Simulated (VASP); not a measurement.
# SnO2 (P4_2/mnm) in VASP: notebook

SnO2 is run at these levels: PBE; tasks: relaxation of shape and atoms at fixed volume, single point.

All numbers are computed with VASP 6.6.1; they aren't measurements. Logs are shortened: lines on timing, memory, paths and dates and some standing lists are left out, and cuts for length are marked.

## 1. The cell of the first run

The structure is tetragonal, space group P4_2/mnm (No. 136). The conventional cell has a = 4.779 Å, b = 4.779 Å, c = 3.205 Å, α = 90.00°, β = 90.00°, γ = 90.00°. Within 2.7 Å of Sn (site symmetry mmm) lie 6 O at 2.07 Å. O (site symmetry m2m) has 3 Sn at 2.07 Å and 1 O at 2.61 Å within 2.7 Å.

## 2. Relaxation of shape and atoms at fixed volume, PBE (12.20 Å³/atom)

INCAR reads:

```
SYSTEM = SnO2
  ALGO = Normal
  EDIFF = 1E-7
  EDIFFG = -0.01
  ENCUT = 600
  GGA = PE
  IBRION = 2
  ISIF = 4
  ISMEAR = 0
  LASPH = .TRUE.
  LCHARG = .FALSE.
  LREAL = .FALSE.
  LWAVE = .FALSE.
  NELM = 60
  NSW = 50
  PREC = Accurate
  SIGMA = 0.02
```

KPOINTS reads:

```
k-points
0
G
  6 6 8
  0 0 0
```

POSCAR reads:

```
SnO2
1.0
    4.7786543855      0.0000000000      0.0000000000
    0.0000000000      4.7786543855      0.0000000000
    0.0000000000      0.0000000000      3.2053592363
Sn O
2 4
Direct
    0.0000000000      0.0000000000      0.0000000000
    0.5000000000      0.5000000000      0.5000000000
    0.3065442700      0.3065442700      0.0000000000
    0.1934557300      0.8065442700      0.5000000000
    0.6934557300      0.6934557300      0.0000000000
    0.8065442700      0.1934557300      0.5000000000
```

Potentials or basis: VASP PAW PBE potentials, release 64 (Sn_d, O).

Launch:

```console
cat potpaw_PBE.64/Sn_d/POTCAR potpaw_PBE.64/O/POTCAR > POTCAR
mpirun -np 1 vasp_std > vasp.out
```

OUTCAR:

```text
SYSTEM = SnO2
   EDIFF = 1E-7
   EDIFFG = -0.01
   ENCUT = 600
   GGA = PE
   IBRION = 2
   ISIF = 4
   ISMEAR = 0
   LASPH = .TRUE.
   LREAL = .FALSE.
   NELM = 60
   NSW = 50
   PREC = Accurate

 ion  position               nearest neighbor table
   1  0.000  0.000  0.000-   4 2.07   6 2.07   4 2.07   6 2.07   5 2.07   3 2.07   2 3.74   2 3.74
                             2 3.74   2 3.74   2 3.74   2 3.74   2 3.74   2 3.74
   2  0.500  0.500  0.500-   3 2.07   5 2.07   3 2.07   5 2.07   4 2.07   6 2.07   1 3.74   1 3.74
                             1 3.74   1 3.74   1 3.74   1 3.74   1 3.74   1 3.74
   3  0.307  0.307  0.000-   2 2.07   2 2.07   1 2.07
   4  0.193  0.807  0.500-   1 2.07   1 2.07   2 2.07
   5  0.693  0.693  0.000-   2 2.07   2 2.07   1 2.07
   6  0.807  0.193  0.500-   1 2.07   1 2.07   2 2.07

  LATTYP: Found a simple tetragonal cell.
 ALAT       =     4.7786543855
 C/A-ratio  =     0.6707660730

  Lattice vectors:

 A1 = (   4.7786543855,   0.0000000000,   0.0000000000)
 A2 = (   0.0000000000,   4.7786543855,   0.0000000000)
 A3 = (   0.0000000000,   0.0000000000,   3.2053592363)

Analysis of symmetry for initial positions (statically):
=====================================================================
 Subroutine PRICEL returns:
 Original cell was already a primitive cell.

 Routine SETGRP: Setting up the symmetry group for a
 simple tetragonal supercell.

 Subroutine GETGRP returns: Found 16 space group operations
 (whereof  8 operations were pure point group operations)
 out of a pool of 16 trial point group operations.

The static configuration has the point symmetry D_2h.
 The point group associated with its full space group is D_4h.

Analysis of symmetry for dynamics (positions and initial velocities):
=====================================================================
 Subroutine PRICEL returns:
 Original cell was already a primitive cell.

 Routine SETGRP: Setting up the symmetry group for a
 simple tetragonal supercell.

 Subroutine GETGRP returns: Found 16 space group operations
 (whereof  8 operations were pure point group operations)
 out of a pool of 16 trial point group operations.

The dynamic configuration has the point symmetry D_2h.
 The point group associated with its full space group is D_4h.

 Subroutine INISYM returns: Found 16 space group operations
 (whereof  8 operations are pure point group operations),
 and found     1 'primitive' translations

----------------------------------------------------------------------------------------

                                     Primitive cell

[... 110 lines left out ...]
   NUPDOWN=      -1.0000    fix difference up-down
   EMIN   =  10.00;   EMAX   =-10.00  energy-range for DOS
   EFERMI =   0.00;   METHOD = LEGACY
   ISMEAR =     0;   SIGMA  =   0.02  broadening in eV -4-tet -1-fermi 0-gaus
   EFERMI_NEDOS =   21; number of points for ismear=-14 and -15
   IALGO  =     38    algorithm
   IMIX   =      4    mixing-type and parameters
     AMIX     =   0.40;   BMIX     =  1.00
     AMIX_MAG =   1.60;   BMIX_MAG =  1.00
  volume/ion in A,a.u.               =      12.20        82.33
  Fermi-wavevector in a.u.,A,eV,Ry     =   1.460764  2.760443 29.032527  2.133831
  Thomas-Fermi vector in A             =   2.577175
   LORBIT       =      0    0 simple, 1 ext, 2 COOP (PROOUT), +10 PAW based schemes
   GGA     = PE    functional components
   LHFCALC =     F    Hartree Fock is set to
   AEXX    =    0.0000 exact exchange contribution
   IVDW    =     0    specifies the selected vdW correction
   LEPSILON=     F    determine dielectric tensor
   LRPA    =     F    only Hartree local field effects (RPA)
 conjugate gradient relaxation of ions
 non-spin polarized calculation
 Gauss-broadening in eV      SIGMA  =   0.02
  energy-cutoff  :      600.00
  volume of cell :       73.20
 maximum number of plane-waves:      2469
 NGX is ok and might be reduce to    40

--------------------------------------- Ionic step        1  -------------------------------------------

 number of electron      52.0000008 magnetization

 Free energy of the ion-electron system (eV)
  ---------------------------------------------------
  ext. energy  EPLUGINS =         0.00000000
  ---------------------------------------------------
  free energy    TOTEN  =       -37.26771805 eV

  energy without entropy =      -37.26771805  energy(sigma->0) =      -37.26771805

------------------------ aborting loop because EDIFF is reached ----------------------------------------

  FORCE on cell =-STRESS in cart. coord.  units (eV):
  Direction    XX          YY          ZZ          XY          YZ          ZX
  --------------------------------------------------------------------------------------
  -------------------------------------------------------------------------------------
  Total        2.6241379      2.6241379      3.5848510     -0.0000000      0.0000000      0.0000000
  in kB       57.4393198     57.4393198     78.4682090     -0.0000000      0.0000000      0.0000000
  external PRESSURE =      64.4489496 kB  Pullay stress =       0.0000000 kB
[... 107 lines left out ...]
--------------------------------------- Ionic step        4  -------------------------------------------

 number of electron      52.0000004 magnetization

 Free energy of the ion-electron system (eV)
  ---------------------------------------------------
  ext. energy  EPLUGINS =         0.00000000
  ---------------------------------------------------
  free energy    TOTEN  =       -37.27148301 eV

  energy without entropy =      -37.27148301  energy(sigma->0) =      -37.27148301

 E-fermi :   6.0386     XC(G=0): -11.1406

 val. band max:        5.8805162004   @ k =   0.0000   0.0000   0.0000
 cond. band min:       6.8436482811   @ k =   0.0000   0.0000   0.0000
 fundamental gap:      0.9631320807
 Fermi energy:         6.0385699551

 k-point     1 :       0.0000    0.0000    0.0000
  band No.  band energies     occupation
      1     -15.1930      2.00000
      2     -14.4399      2.00000
      3     -14.2315      2.00000
      4     -14.2039      2.00000
      5     -14.2039      2.00000
      6     -14.1470      2.00000
[... 805 lines left out ...]
     30      14.4617      0.00000
     31      15.2084      0.00000

 [... further k-points ...]

------------------------ aborting loop because EDIFF is reached ----------------------------------------

  FORCE on cell =-STRESS in cart. coord.  units (eV):
  Direction    XX          YY          ZZ          XY          YZ          ZX
  --------------------------------------------------------------------------------------
  -------------------------------------------------------------------------------------
  Total        2.7220124      2.7220124      2.7526670      0.0000000      0.0000000      0.0000000
  in kB       59.5816787     59.5816787     60.2526703      0.0000000      0.0000000      0.0000000
  external PRESSURE =      59.8053425 kB  Pullay stress =       0.0000000 kB
[... 21 lines left out ...]
  FREE ENERGIE OF THE ION-ELECTRON SYSTEM (eV)
  ---------------------------------------------------
  free  energy   TOTEN  =       -37.2714830095 eV

  energy  without entropy=      -37.2714830095  energy(sigma->0) =      -37.27148301

 reached required accuracy - stopping structural energy minimisation
```

It took 3.5 min on 1 thread of Intel Xeon 8481C, shared host; peak memory 0.28 GiB.

Results:

* Free energy: -37.2715 eV
* Energy gained by relaxing: 0.6 meV/atom
* Ionic steps: 4
* Pressure after relaxing: 6.0 GPa
* Largest force after relaxing: 0.006 eV/Å
* Band gap on the k mesh: 0.96 eV

Forces on the atoms (eV/Å):
```
Sn   0.000  0.000  0.000
Sn   0.000  0.000  0.000
O    0.004  0.004  0.000
O   -0.004  0.004  0.000
O   -0.004 -0.004  0.000
O    0.004 -0.004  0.000
```

Step by step:
| step | energy change (eV) | largest force (eV/Å) | pressure (GPa) | volume (Å³) |
| --- | --- | --- | --- | --- |
| 1 | 0.0000 | 0.1237 | 6.44 | 73.20 |
| 2 | -0.0036 | 0.0393 | 5.96 | 73.20 |
| 3 | -0.0036 | 0.0269 | 5.99 | 73.20 |
| 4 | -0.0038 | 0.0061 | 5.98 | 73.20 |

Final structure:
```xyz
6
Lattice="4.7654 0.0000 0.0000 0.0000 4.7654 0.0000 0.0000 0.0000 3.2232" Properties=species:S:1:pos:R:3 pbc="T T T"
Sn    0.0000    0.0000    0.0000
Sn    2.3827    2.3827    1.6116
O     1.4577    1.4577    3.2232
O     0.9250    3.8404    1.6116
O     3.3077    3.3077    0.0000
O     3.8404    0.9250    1.6116
```

Levels at points of the mesh, in eV from the valence-band top:
```
           k point  band 23  band 24  band 25  band 26  band 27  band 28  band 29  band 30
(0.00, 0.00, 0.00)    -1.26    -0.76    -0.76     0.00     0.96     5.92     6.17     6.17
(0.50, 0.00, 0.00)    -1.21    -1.21    -0.61    -0.61     4.19     4.19     6.93     6.93
(0.50, 0.50, 0.00)    -1.34    -1.34    -0.87    -0.87     4.59     4.59     7.34     7.34
(0.00, 0.00, 0.50)    -1.61    -1.61    -1.22    -1.22     5.91     5.91     9.60     9.60
(0.50, 0.00, 0.50)    -1.06    -1.06    -0.71    -0.71     6.19     6.19     7.90     7.90
(0.50, 0.50, 0.50)    -0.93    -0.93    -0.80    -0.80     4.62     4.62     8.80     8.80
```

Caveat: spin-orbit coupling is left out, which moves the levels of the heavy elements.

## 3. Relaxation of shape and atoms at fixed volume, PBE (13.33 Å³/atom)

This run uses another cell than the first one, of 13.33 Å³/atom.

INCAR reads:

```
  ALGO = Normal
  EDIFF = 1E-7
  EDIFFG = -0.01
  ENCUT = 600
  GGA = PE
  IBRION = 2
  ISIF = 4
  ISMEAR = 0
  LASPH = T
  LCHARG = F
  LREAL = F
  LWAVE = F
  NELM = 100
  NSW = 50
  PREC = Accurate
  SIGMA = 0.02
```

KPOINTS reads:

```
k-points
0
Gamma
  6 6 8
```

POSCAR reads:

```
SnO2
1.0
    4.9348347466      0.0000000000      0.0000000000
    0.0000000000      4.9348347466      0.0000000000
    0.0000000000      0.0000000000      3.2845573973
Sn O
2 4
Direct
    0.0000000000      0.0000000000      0.0000000000
    0.5000000000      0.5000000000      0.5000000000
    0.3073373829      0.3073373829      0.0000000000
    0.1926626171      0.8073373829      0.5000000000
    0.6926626171      0.6926626171      0.0000000000
    0.8073373829      0.1926626171      0.5000000000
```

Potentials or basis: VASP PAW PBE potentials, release 64 (Sn_d, O).

Launch:

```console
cat potpaw_PBE.64/Sn_d/POTCAR potpaw_PBE.64/O/POTCAR > POTCAR
mpirun -np 1 vasp_std > vasp.out
```

It took 3.5 min on 1 thread of Intel Xeon 8481C, shared host; peak memory 0.28 GiB.

The run converged. Its results:

| Property | Result |
| --- | --- |
| Free energy | -37.2146 eV |
| Energy gained by relaxing | 0.5 meV/atom |
| Ionic steps | 3 |
| Pressure after relaxing | -8.0 GPa |
| Largest force after relaxing | 0.007 eV/Å |
| Band gap on the k mesh | 0.18 eV |

Forces in eV/Å, atoms in the order of the input:
```
Sn   0.000  0.000  0.000
Sn   0.000  0.000  0.000
O   -0.005 -0.005  0.000
O    0.005 -0.005  0.000
O    0.005  0.005  0.000
O   -0.005  0.005  0.000
```

Stress tensor (GPa, compression positive):
```
-7.94  0.00  0.00
 0.00 -7.94  0.00
 0.00  0.00 -8.03
```

Step by step:
```tsv
step	energy change (eV)	largest force (eV/Å)	pressure (GPa)	volume (Å³)
1	0.0000	0.0888	-8.42	79.99
2	-0.0025	0.0199	-8.11	79.99
3	-0.0028	0.0073	-7.97	79.99
```

Final structure:
```cif
data_structure
_symmetry_space_group_name_H-M 'P 1'
_symmetry_Int_Tables_number 1
_cell_length_a 4.9471
_cell_length_b 4.9471
_cell_length_c 3.2683
_cell_angle_alpha 90.000
_cell_angle_beta 90.000
_cell_angle_gamma 90.000
_cell_volume 79.99
loop_
_atom_site_label
_atom_site_type_symbol
_atom_site_fract_x
_atom_site_fract_y
_atom_site_fract_z
_atom_site_occupancy
Sn1 Sn 0.00000 0.00000 0.00000 1
Sn2 Sn 0.50000 0.50000 0.50000 1
O1 O 0.30819 0.30819 0.00000 1
O2 O 0.19181 0.80819 0.50000 1
O3 O 0.69181 0.69181 0.00000 1
O4 O 0.80819 0.19181 0.50000 1
```

Levels at points of the mesh, in eV from the valence-band top:
```tsv
k point	band 24	band 25	band 26	band 27	band 28	band 29
(0.00, 0.00, 0.00)	-0.71	-0.71	0.00	0.18	5.22	5.86
(0.50, 0.00, 0.00)	-1.19	-0.59	-0.59	3.34	3.34	6.57
(0.50, 0.50, 0.00)	-1.29	-0.81	-0.81	3.70	3.70	6.81
(0.00, 0.00, 0.50)	-1.37	-1.11	-1.11	5.01	5.01	8.93
(0.50, 0.00, 0.50)	-0.93	-0.79	-0.79	5.24	5.24	7.08
(0.50, 0.50, 0.50)	-0.89	-0.73	-0.73	3.90	3.90	8.22
```

Caveat: semilocal functionals underestimate gaps, and a narrow one can read as zero; spin-orbit coupling is left out, which moves the levels of the heavy elements.

## 4. Single point, PBE

This run uses another cell than the first one, of 12.58 Å³/atom.

INCAR reads:

```
SYSTEM = SnO2
PREC = Accurate
ENCUT = 600
EDIFF = 1E-6
ISMEAR = 0
SIGMA = 0.02
LREAL = .False.
LASPH = .True.
NELM = 120
ALGO = Normal
ISIF = 2
LWAVE = .False.
LCHARG = .False.
GGA = PE
NBANDS = 35
GGA_COMPAT = .False.
```

KPOINTS reads:

```
Automatic mesh
0
Gamma
  4 4 6
  0 0 0
```

POSCAR reads:

```
SnO2
1.0
    4.8274195315      0.0000000000      0.0000000000
    0.0000000000      4.8274195315      0.0000000000
    0.0000000000      0.0000000000      3.2380692412
Sn O
2 4
Direct
    0.0000000000      0.0000000000      0.0000000000
    0.5000000000      0.5000000000      0.5000000000
    0.3065442697      0.3065442697      0.0000000000
    0.1934557303      0.8065442697      0.5000000000
    0.6934557303      0.6934557303      0.0000000000
    0.8065442697      0.1934557303      0.5000000000
```

Launch:

```console
cat potpaw_PBE.64/Sn_d/POTCAR potpaw_PBE.64/O/POTCAR > POTCAR
mpirun -np 1 vasp_std > vasp.out
```

It took 71 s on 1 thread of Intel Xeon (Emerald Rapids), shared host; peak memory 0.23 GiB.

It converged, with:

* Free energy: -37.3186 eV
* Pressure: 0.4 GPa
* Largest force: 0.011 eV/Å
* Band gap on the k mesh: 0.67 eV

Forces in eV/Å, atoms in the order of the input:
```
Sn   0.000  0.000  0.000
Sn   0.000  0.000  0.000
O   -0.008 -0.008  0.000
O    0.008 -0.008  0.000
O    0.008  0.008  0.000
O   -0.008  0.008  0.000
```

Stress tensor (GPa, compression positive):
```
0.32 0.00 0.00
0.00 0.32 0.00
0.00 0.00 0.57
```

Levels at points of the mesh, in eV from the valence-band top:
```
           k point  band 24  band 25  band 26  band 27  band 28  band 29
(0.00, 0.00, 0.00)    -0.74    -0.74     0.00     0.67     5.69     6.06
(0.50, 0.00, 0.00)    -1.21    -0.61    -0.61     3.88     3.88     6.81
(0.50, 0.50, 0.00)    -1.33    -0.85    -0.85     4.27     4.27     7.15
(0.00, 0.00, 0.50)    -1.53    -1.18    -1.18     5.58     5.58     9.36
(0.50, 0.00, 0.50)    -1.02    -0.75    -0.75     5.84     5.84     7.60
(0.50, 0.50, 0.50)    -0.92    -0.78    -0.78     4.35     4.35     8.61
```

Caveat: semilocal functionals underestimate gaps, and a narrow one can read as zero; spin-orbit coupling is left out, which moves the levels of the heavy elements. As with any semilocal functional, this PBE gap is likely too small.

## 5. Overview

| task | cell | k mesh | gap on the mesh (eV) | pressure (GPa) | largest force (eV/Å) |
| --- | --- | --- | --- | --- | --- |
| relaxation of shape and atoms at fixed volume | relaxed from a = 4.779, b = 4.779, c = 3.205 Å, 6 atoms, atomic positions A | 6 × 6 × 8 | 0.96 | 6.0 | 0.01 |
| relaxation of shape and atoms at fixed volume | relaxed from a = 4.935, b = 4.935, c = 3.285 Å, 6 atoms, atomic positions B | 6 × 6 × 8 | 0.18 | -8.0 | 0.01 |
| single point | a = 4.827, b = 4.827, c = 3.238 Å, 6 atoms, atomic positions A | 4 × 4 × 6 | 0.67 | 0.4 | 0.01 |

Alike in all rows: level PBE; potentials or basis VASP PAW PBE potentials, release 64 (Sn_d, O); no spin polarisation; cutoff (eV) 600; smearing gaussian 0.02 eV.

Caveats: spin-orbit coupling is left out, which moves the levels of the heavy elements; semilocal functionals underestimate gaps, and a narrow one can read as zero (at least some runs).

Absolute energies hang on the potentials; compare differences alone.
